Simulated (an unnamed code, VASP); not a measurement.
**SrIr3: VASP beside the unnamed code**

```
Sr Ir
1.0
     4.14431    0.00000    0.00000
     0.00000    4.14431    0.00000
     0.00000    0.00000    4.14431
Sr Ir
1 3
Direct
  0.00000 0.00000 0.00000
  0.00000 0.50000 0.50000
  0.50000 0.00000 0.50000
  0.50000 0.50000 0.00000
```

Alike in both runs: task relaxation of cell and atoms; functional PBE; k mesh 12 × 12 × 12; occupations gaussian, width 0.1 eV; no spin polarisation.

```csv
,VASP,unnamed code
version,VASP 6.6.1,unnamed code
potentials or method,"VASP PAW PBE potentials, release 64 (Sr_sv, Ir)","scalar-relativistic, plane waves, PAW"
plane-wave cutoff (eV),600,420
valence electrons in the cell,37,61
```

```csv
,VASP,unnamed code,unnamed code less VASP
"gap on the k mesh at the Fermi level, each at its own relaxed structure (eV)",none,none,-
relaxed volume (Å³/atom),17.66,17.56,-0.092
relaxed length of the cell vector where the two differ most in proportion (Å),4.134,4.126,-0.0072
```

A gap of «none» marks a metal or a gap that the smearing closes. VASP's potentials hold 37 valence electrons a cell and the unnamed code's 61, so a difference there can come from the potentials and not from the codes.

Spin-orbit coupling is off throughout.

Cost of the runs:

|  | VASP | unnamed code |
| --- | --- | --- |
| wall time | not given | 65 s |
| run on | 1 core | 1 thread |
| processor | Intel Xeon Platinum 8488C (Sapphire Rapids) | Arm Neoverse V1 |
| launch command | `mpirun -np 1 vasp_std > vasp.out` | `dft run input.yaml --threads 1 --pin off --max-ram 2560MiB --backend cpu --events-out ev --progress --plain --runs-dir out` |

Each run was timed once on a host shared with other jobs, which can slow it. The unnamed code's time covers its whole relaxation, of 5 steps. The unnamed code was a development build.
